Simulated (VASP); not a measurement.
## TiSi: single point with LDA

The system is TiSi.

```
Ti Si
1.0
     3.79895    0.00000    0.00000
     0.00000    1.80670    2.13948
     0.00000   -1.80670    2.13948
Ti Si
1 1
Cartesian
  0.0354 -0.0336 0.0931
  1.9009 -0.0113 2.3573
```

| Quantity | Value |
| --- | --- |
| Program | VASP 6.6.1 |
| Task | single point |
| Functional | LDA |
| Potentials or basis | VASP PAW LDA potentials, release 64 (Ti_sv, Si) |
| Cutoff | 500 eV |
| k mesh | 4 × 5 × 5 |
| Occupations | fermi-dirac, width 0.1 eV |
| Spin | no spin polarisation |
| Dipole correction | no |
| Further INCAR settings | ALGO = Normal; EDIFF = 1e-06; NBANDS = 15 |

```json
{
  "Pressure": "-7.2 GPa",
  "Largest force": "0.290 eV/Å",
  "Band gap on the k mesh": "zero (bands 8 and 9 overlap by 1.14 eV)"
}
```

Forces on the atoms (eV/Å):
```
Ti  -0.246  0.131  0.079
Si   0.246 -0.131 -0.079
```

Stress tensor (GPa, compression positive):
```
-9.51 -0.12 -0.36
-0.12 -5.73 -0.01
-0.36 -0.01 -6.40
```

Levels at points of the mesh, in eV from the Fermi level:
```
           k point  band 5  band 6  band 7  band 8  band 9  band 10  band 11  band 12
(0.00, 0.00, 0.00)  -11.46   -2.26   -1.40   -0.99    1.72     2.39     2.84     5.27
(0.50, 0.00, 0.00)  -10.09   -6.25   -0.69    0.67    0.68     1.77     2.93     7.13
```

It took 13 s on 1 thread of Intel Xeon 8481C (shared host), peak memory 0.14 GiB.

Caveat: the k points lie up to 0.46 Å⁻¹ apart, too coarse for converged energies and pressures of a metal.
